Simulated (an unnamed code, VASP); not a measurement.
# SiC in VASP and in the unnamed code

```
Si C
1.0
     3.07804    0.00000    0.00000
     0.00000   10.07570    0.00000
     0.00000    0.00000   25.66263
Si C
18 18
Direct
  0.50000 0.31210 0.29225
  0.50000 0.81210 0.29225
  0.00000 0.56217 0.32688
  0.50000 0.06217 0.36150
  0.00000 0.31210 0.39613
  0.00000 0.81210 0.39613
  0.50000 0.56217 0.43075
  0.00000 0.06217 0.46538
  0.50000 0.31210 0.50000
  0.50000 0.81210 0.50000
  0.00000 0.56217 0.53462
  0.50000 0.06217 0.56925
  0.00000 0.31210 0.60387
  0.00000 0.81210 0.60387
  0.50000 0.56217 0.63850
  0.00000 0.06217 0.67312
  0.50000 0.31210 0.70775
  0.50000 0.81210 0.70775
  0.50000 0.49955 0.29225
  0.50000 0.99955 0.29225
  0.00000 0.75018 0.32688
  0.50000 0.25018 0.36150
  0.00000 0.49955 0.39613
  0.00000 0.99955 0.39613
  0.50000 0.75018 0.43075
  0.00000 0.25018 0.46538
  0.50000 0.49955 0.50000
  0.50000 0.99955 0.50000
  0.00000 0.75018 0.53462
  0.50000 0.25018 0.56925
  0.00000 0.49955 0.60387
  0.00000 0.99955 0.60387
  0.50000 0.75018 0.63850
  0.00000 0.25018 0.67312
  0.50000 0.49955 0.70775
  0.50000 0.99955 0.70775
```

Alike in both runs: task single point; functional PBEsol; k mesh 9 × 3 × 1; occupations gaussian, width 0.05 eV; no spin polarisation.

```csv
,VASP,unnamed code
version,VASP 6.6.1,unnamed code
potentials or method,"VASP PAW PBE potentials, release 64 (Si, C)","scalar-relativistic, plane waves, PAW"
plane-wave cutoff (eV),520,420
valence electrons in the cell,144,144
```

```csv
,VASP,unnamed code,unnamed code less VASP
gap on the k mesh at the Fermi level (eV),none,none,-
rms of the force components (eV/Å),0.579,0.585,+0.0063
```

VASP's potentials were made for PBE, not for PBEsol. A gap of «none» marks a metal or a gap that the smearing closes. With one functional, cell and mesh, what is left measures potentials, basis and numerics. The unnamed code's warnings: xc potential rough in thin density.

Run times:

|  | VASP | unnamed code |
| --- | --- | --- |
| wall time | not given | 38 s |
| run on | 1 core | 4 threads |
| processor | Intel Xeon 8259CL | Intel Xeon at 2.6 GHz (Ice Lake) |
| launch command | `mpirun -np 1 vasp_std > vasp.out` | `dft run input.yaml --threads 4 --pin off --max-ram 10240MiB --backend cpu --events-out ev --progress --plain --runs-dir out` |

Each time is that of a single run on a host shared with other jobs, which can slow it. A time includes anything else that the run computed. The unnamed code was a development build. These times show the scale of the cost.
